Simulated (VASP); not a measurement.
# MoS2 in VASP: single point with LDA

Aim: the single point of MoS2 with LDA.

All numbers are computed with VASP 6.6.1; they aren't measurements. Logs are shortened: lines on timing, memory, paths and dates and some standing lists are left out, and cuts for length are marked.

### Step 1. The cell of the first run

The cell holds a sheet with vacuum, 3 atoms: a = 3.120 Å, b = 3.120 Å, c = 30.040 Å, α = 90.00°, β = 90.00°, γ = 120.00°.

### Step 2. Single point, LDA

File INCAR:

```
ALGO = Normal
DIPOL = 0.5 0.5 0.285
EDIFF = 1E-6
ENCUT = 400
GGA = CA
GGA_COMPAT = F
IDIPOL = 3
ISIF = 2
ISMEAR = 0
LASPH = T
LCHARG = T
LDIPOL = T
LELF = T
LREAL = F
LVACPOTAV = T
LVHAR = T
LWAVE = F
NBANDS = 20
NELM = 120
NELMDL = -8
PREC = Accurate
SIGMA = 0.03
```

File KPOINTS:

```
k-points
0
Gamma
  12 12 1
```

File POSCAR:

```
MoS2
1.0
    3.1200732575      0.0000000000      0.0000000000
   -1.5600366287      2.7020627026      0.0000000000
    0.0000000000      0.0000000000     30.0399999981
S Mo
2 1
Direct
    0.6666666667      0.3333333333      0.2332572958
    0.6666666667      0.3333333333      0.3366494951
    0.3333333333      0.6666666667      0.2849533955
```

Potentials or basis: VASP PAW LDA potentials, release 64 (S, Mo_sv).

Started as:

```console
cat potpaw_LDA.64/S/POTCAR potpaw_LDA.64/Mo_sv/POTCAR > POTCAR
mpirun -np 1 vasp_std > vasp.out
```

OUTCAR:

```text
EDIFF = 1E-6
   ENCUT = 400
   GGA = CA
   ISIF = 2
   ISMEAR = 0
   LASPH = T
   LREAL = F
   NELM = 120
   NELMDL = -8
   PREC = Accurate

 ion  position               nearest neighbor table
   1  0.667  0.333  0.233-   3 2.38   3 2.38   3 2.38
   2  0.667  0.333  0.337-   3 2.38   3 2.38   3 2.38
   3  0.333  0.667  0.285-   2 2.38   2 2.38   2 2.38   1 2.38   1 2.38   1 2.38

  LATTYP: Found a hexagonal cell.
 ALAT       =     3.1200732575
 C/A-ratio  =     9.6279790630

  Lattice vectors:

 A1 = (   3.1200732575,   0.0000000000,   0.0000000000)
 A2 = (  -1.5600366287,   2.7020627026,   0.0000000000)
 A3 = (   0.0000000000,   0.0000000000,  30.0399999981)

Analysis of symmetry for initial positions (statically):
=====================================================================
 Subroutine PRICEL returns:
 Original cell was already a primitive cell.

 Routine SETGRP: Setting up the symmetry group for a
 hexagonal supercell.

 Subroutine GETGRP returns: Found 12 space group operations
 (whereof  6 operations were pure point group operations)
 out of a pool of 24 trial point group operations.

The static configuration has the point symmetry C_3v.
 The point group associated with its full space group is D_3h.

Analysis of symmetry for dynamics (positions and initial velocities):
=====================================================================
 Subroutine PRICEL returns:
 Original cell was already a primitive cell.

 Routine SETGRP: Setting up the symmetry group for a
 hexagonal supercell.

 Subroutine GETGRP returns: Found 12 space group operations
 (whereof  6 operations were pure point group operations)
 out of a pool of 24 trial point group operations.

The dynamic configuration has the point symmetry C_3v.
 The point group associated with its full space group is D_3h.

 Subroutine INISYM returns: Found 12 space group operations
 (whereof  6 operations are pure point group operations),
 and found     1 'primitive' translations

----------------------------------------------------------------------------------------

                                     Primitive cell

  volume of cell :     253.2562

  direct lattice vectors                    reciprocal lattice vectors
     3.120073258  0.000000000  0.000000000     0.320505295  0.185043818  0.000000000
    -1.560036629  2.702062703  0.000000000     0.000000000  0.370087637  0.000000000
     0.000000000  0.000000000 30.039999998     0.000000000  0.000000000  0.033288948

  length of vectors
     3.120073258  3.120073257 30.039999998     0.370087637  0.370087637  0.033288948

  position of ions in fractional coordinates (direct lattice)
     0.666666667  0.333333333  0.233257296
     0.666666667  0.333333333  0.336649495
     0.333333333  0.666666667  0.284953395

  ion indices of the primitive-cell ions
   primitive index   ion index
                 1           1
                 2           2
                 3           3

----------------------------------------------------------------------------------------

 KPOINTS: k-points

Automatic generation of k-mesh.
 Grid dimensions read from file:
 generate k-points for:   12   12    1

 Generating k-lattice:

  Cartesian coordinates                     Fractional coordinates (reciprocal lattice)
     0.026708775  0.015420318  0.000000000     0.083333333  0.000000000  0.000000000
     0.000000000  0.030840636  0.000000000     0.000000000  0.083333333  0.000000000
     0.000000000  0.000000000  0.033288948     0.000000000  0.000000000  1.000000000

  Length of vectors
     0.030840636  0.030840636  0.033288948

  Shift w.r.t. Gamma in fractional coordinates (k-lattice)
     0.000000000  0.000000000  0.000000000

 Subroutine IBZKPT returns following result:
 ===========================================

 Found     19 irreducible k-points:

 Following reciprocal coordinates:
            Coordinates               Weight
  0.000000  0.000000  0.000000      1.000000
  0.083333 -0.000000  0.000000      6.000000
  0.166667  0.000000  0.000000      6.000000
  0.250000  0.000000  0.000000      6.000000
  0.333333 -0.000000  0.000000      6.000000
  0.416667 -0.000000  0.000000      6.000000
[... 11 lines left out ...]
  0.333333  0.250000  0.000000     12.000000
  0.333333  0.333333  0.000000      2.000000
   k-points           NKPTS =     19   k-points in BZ     NKDIM =     19   number of bands    NBANDS=     20
   number of dos      NEDOS =    301   number of ions     NIONS =      3
   total plane-waves  NPLWV =  78400
   dimension x,y,z NGX =    20 NGY =   20 NGZ =  196
   dimension x,y,z NGXF=    40 NGYF=   40 NGZF=  392
   ions per type =               2   1
   NGX,Y,Z   is equivalent  to a cutoff of  10.66, 10.66, 10.85 a.u.
   NGXF,Y,Z  is equivalent  to a cutoff of  21.31, 21.31, 21.69 a.u.
 SYSTEM =  unknown system
   PREC   = accura    normal or accurate (medium, high low for compatibility)
   ISTART =      0    job   : 0-new  1-cont  2-samecut
   ICHARG =      2    charge: 1-file 2-atom 10-const
   ISPIN  =      1    spin polarized calculation?
   LNONCOLLINEAR =      F non collinear calculations
   LSORBIT =      F    spin-orbit coupling
   LASPH  =      T    aspherical Exc in radial PAW
   ENCUT  =  400.0 eV  29.40 Ry    5.42 a.u.   5.09  5.09 48.99*2*pi/ulx,y,z
   NELM   =    120;   NELMIN=  2; NELMDL= -8     # of ELM steps
   EDIFF  = 0.1E-05   stopping-criterion for ELM
   LREAL  =      F    real-space projection
   EDIFFG = 0.1E-04   stopping-criterion for IOM
   NSW    =      0    number of steps for IOM
   IBRION =     -1    ionic relax: 0-MD 1-quasi-New 2-CG
   NFREE  =      0    steps in history (QN), initial steepest desc. (CG)
   ISIF   =      2    stress and relaxation
   ISYM   =      2    0-nonsym 1-usesym 2-fastsym
   POTIM  = 0.5000    time-step for ionic-motion
   TEBEG  =    0.0;   TEEND  =   0.0 temperature during run
   PSTRESS=    0.0 pullay stress
   NELECT =      26.0000    total number of electrons
   NUPDOWN=      -1.0000    fix difference up-down
   EMIN   =  10.00;   EMAX   =-10.00  energy-range for DOS
   EFERMI =   0.00;   METHOD = LEGACY
   ISMEAR =     0;   SIGMA  =   0.03  broadening in eV -4-tet -1-fermi 0-gaus
   EFERMI_NEDOS =   21; number of points for ismear=-14 and -15
   IALGO  =     38    algorithm
   IMIX   =      4    mixing-type and parameters
     AMIX     =   0.40;   BMIX     =  1.00
     AMIX_MAG =   1.60;   BMIX_MAG =  1.00
  volume/ion in A,a.u.               =      84.42       569.69
  Fermi-wavevector in a.u.,A,eV,Ry     =   0.766560  1.448588  7.994968  0.587614
  Thomas-Fermi vector in A             =   1.866925
   LORBIT       =      0    0 simple, 1 ext, 2 COOP (PROOUT), +10 PAW based schemes
   GGA     = CA    functional components
   LHFCALC =     F    Hartree Fock is set to
   AEXX    =    0.0000 exact exchange contribution
   IVDW    =     0    specifies the selected vdW correction
   LEPSILON=     F    determine dielectric tensor
   LRPA    =     F    only Hartree local field effects (RPA)
 non-spin polarized calculation
 Gauss-broadening in eV      SIGMA  =   0.03
  energy-cutoff  :      400.00
  volume of cell :      253.26
 maximum number of plane-waves:      4641
   NGX = 11   NGY = 11   NGZ = 97

 dipolmoment           0.000000      0.000000     -0.000007 electrons x Angstroem

 number of electron      26.0000001 magnetization

 dipolmoment           0.000000      0.000000      0.000005 electrons x Angstroem

 Free energy of the ion-electron system (eV)
  ---------------------------------------------------
  ext. energy  EPLUGINS =         0.00000000
  ---------------------------------------------------
  free energy    TOTEN  =       -24.36509319 eV

  energy without entropy =      -24.36509319  energy(sigma->0) =      -24.36509319

 E-fermi :  -3.3118     XC(G=0):  -2.6640

 val. band max:       -3.4460340092   @ k =   0.3333   0.3333   0.0000
 cond. band min:      -1.5770132637   @ k =   0.3333   0.3333   0.0000
 fundamental gap:      1.8690207455
 Fermi energy:        -3.3118328190

 k-point     1 :       0.0000    0.0000    0.0000
  band No.  band energies     occupation
      1     -63.8479      2.00000
      2     -38.2473      2.00000
      3     -37.9501      2.00000
      4     -37.9501      2.00000
      5     -17.6856      2.00000
      6     -16.2896      2.00000
[... 12 lines left out ...]
     19       2.3193      0.00000
     20       2.7489      0.00000

 k-point     2 :       0.0833   -0.0000    0.0000
  band No.  band energies     occupation
      1     -63.8446      2.00000
      2     -38.2409      2.00000
      3     -37.9824      2.00000
      4     -37.9574      2.00000
      5     -17.5724      2.00000
      6     -16.2444      2.00000
[... 12 lines left out ...]
     19       2.4598      0.00000
     20       2.9018      0.00000

 k-point     3 :       0.1667    0.0000    0.0000
  band No.  band energies     occupation
      1     -63.8353      2.00000
      2     -38.2233      2.00000
      3     -38.0703      2.00000
      4     -37.9773      2.00000
      5     -17.2500      2.00000
      6     -16.1159      2.00000
[... 12 lines left out ...]
     19       2.8680      0.00000
     20       3.3315      0.00000

 k-point     4 :       0.2500    0.0000    0.0000
  band No.  band energies     occupation
      1     -63.8226      2.00000
      2     -38.1991      2.00000
      3     -38.1887      2.00000
      4     -38.0043      2.00000
      5     -16.7710      2.00000
      6     -15.9266      2.00000
[... 314 lines left out ...]
 k-point    18 :       0.3333    0.2500    0.0000
  band No.  band energies     occupation
      1     -63.7924      2.00000
      2     -38.3388      2.00000
      3     -38.1949      2.00000
      4     -38.1418      2.00000
      5     -15.3671      2.00000
      6     -15.3431      2.00000
[... 12 lines left out ...]
     19       4.8791      0.00000
     20       5.8814      0.00000

 k-point    19 :       0.3333    0.3333    0.0000
  band No.  band energies     occupation
      1     -63.7907      2.00000
      2     -38.3037      2.00000
      3     -38.2499      2.00000
      4     -38.1386      2.00000
      5     -15.2959      2.00000
      6     -15.2764      2.00000
[... 12 lines left out ...]
     19       4.1682      0.00000
     20       6.1495      0.00000

------------------------ aborting loop because EDIFF is reached ----------------------------------------

  FORCE on cell =-STRESS in cart. coord.  units (eV):
  Direction    XX          YY          ZZ          XY          YZ          ZX
  --------------------------------------------------------------------------------------
  -------------------------------------------------------------------------------------
  Total       -0.0276365     -0.0276365     -0.0536383     -0.0000000      0.0000000      0.0000000
  in kB       -0.1748370     -0.1748370     -0.3393325     -0.0000000      0.0000000      0.0000000
  external PRESSURE =      -0.2296689 kB  Pullay stress =       0.0000000 kB

 VOLUME and BASIS-vectors are now :
 -----------------------------------------------------------------------------
  energy-cutoff  :      400.00
  volume of cell :      253.26
      direct lattice vectors                 reciprocal lattice vectors
     3.120073258  0.000000000  0.000000000     0.320505295  0.185043818  0.000000000
    -1.560036629  2.702062703  0.000000000     0.000000000  0.370087637  0.000000000
     0.000000000  0.000000000 30.039999998     0.000000000  0.000000000  0.033288948

 POSITION                                       TOTAL-FORCE (eV/Angst)
 -----------------------------------------------------------------------------------
      1.56004      0.90069      7.00705         0.000000     -0.000000     -0.013570
      1.56004      0.90069     10.11295         0.000000     -0.000000      0.013570
     -0.00000      1.80138      8.56000        -0.000000      0.000000      0.000000
 -----------------------------------------------------------------------------------
    total drift:                                0.000001     -0.000000      0.000070

  FREE ENERGIE OF THE ION-ELECTRON SYSTEM (eV)
  ---------------------------------------------------
  free  energy   TOTEN  =       -24.3650931893 eV

  energy  without entropy=      -24.3650931893  energy(sigma->0) =      -24.36509319

 vacuum level on the upper side and lower side of the slab         2.709         2.709
```

Run time: 2.1 min. Hardware: 1 thread of Intel Xeon (Emerald Rapids), shared host; peak memory 0.24 GiB.

What came out:

* Free energy: -24.3651 eV
* Largest force: 0.014 eV/Å
* Band gap on the k mesh: 1.87 eV

Forces in eV/Å, atoms in the order of the input:
```
S    0.000  0.000 -0.014
S    0.000  0.000  0.014
Mo   0.000  0.000  0.000
```

Levels at points of the mesh, in eV from the valence-band top:
| k point | band 9 | band 10 | band 11 | band 12 | band 13 | band 14 | band 15 | band 16 | band 17 | band 18 |
| --- | --- | --- | --- | --- | --- | --- | --- | --- | --- | --- |
| (0.00, 0.00, 0.00) | -2.63 | -1.89 | -1.45 | -1.45 | -0.11 | 2.96 | 2.96 | 3.25 | 3.25 | 5.62 |
| (0.50, 0.00, 0.00) | -4.20 | -3.23 | -1.92 | -0.83 | -0.63 | 2.48 | 2.98 | 3.99 | 4.58 | 6.23 |
